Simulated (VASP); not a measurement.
Here is a VASP 6.6.1 calculation.

INCAR

```
PREC = Accurate ; ENCUT = 520
EDIFF = 1E-6 ; ISMEAR = 0
SIGMA = 0.15 ; LREAL = F
LASPH = T ; NELM = 60
ALGO = Normal ; ISIF = 2
LWAVE = F ; LCHARG = F
NBANDS = 14
```

The input KPOINTS:

```
regular mesh
0
Gamma
  16 16 16
```

POSCAR

```
HfN
1.0
    0.0000000000      2.7003042000      2.4548220000
    2.2093398000      0.0000000000      2.4548220000
    2.2093398000      2.7003042000      0.0000000000
Hf N
1 1
Direct
    0.0000000000      0.0000000000      0.0000000000
    0.7500000000      0.7500000000      0.7500000000
```

Potentials or basis: VASP PAW LDA potentials, release 64 (Hf_pv, N).

The run is started by

```sh
$ cat potpaw_LDA.64/Hf_pv/POTCAR potpaw_LDA.64/N/POTCAR > POTCAR
$ mpirun -np 1 vasp_std > vasp.out
```

**Question.** Predict the band gap on the k mesh.

**Answer.** Zero (an odd number of electrons rules out a gap without spin polarisation).

**Question.** Estimate the pressure.

**Answer.** -9.8 GPa.

Stress tensor (GPa, compression positive):
```
  1.83   0.00   0.00
  0.00 -24.51   0.00
  0.00   0.00  -6.82
```

Caveat: the cell differs from its parent crystal (strain -0.1000 x Voigt [1, -1, 0, 0, 0, 0]); the stress differs along the axes, from -25 to 2 GPa; spin-orbit coupling is left out, which moves the levels of the heavy elements; an odd number of electrons without spin polarisation forces a metal; a magnetic or distorted state may lie lower.

The LDA single point behind this (2 atoms in its input) took 4.8 min of wall time on one MPI rank of Intel Xeon Platinum 8375C (Ice Lake). The host was shared with other jobs.
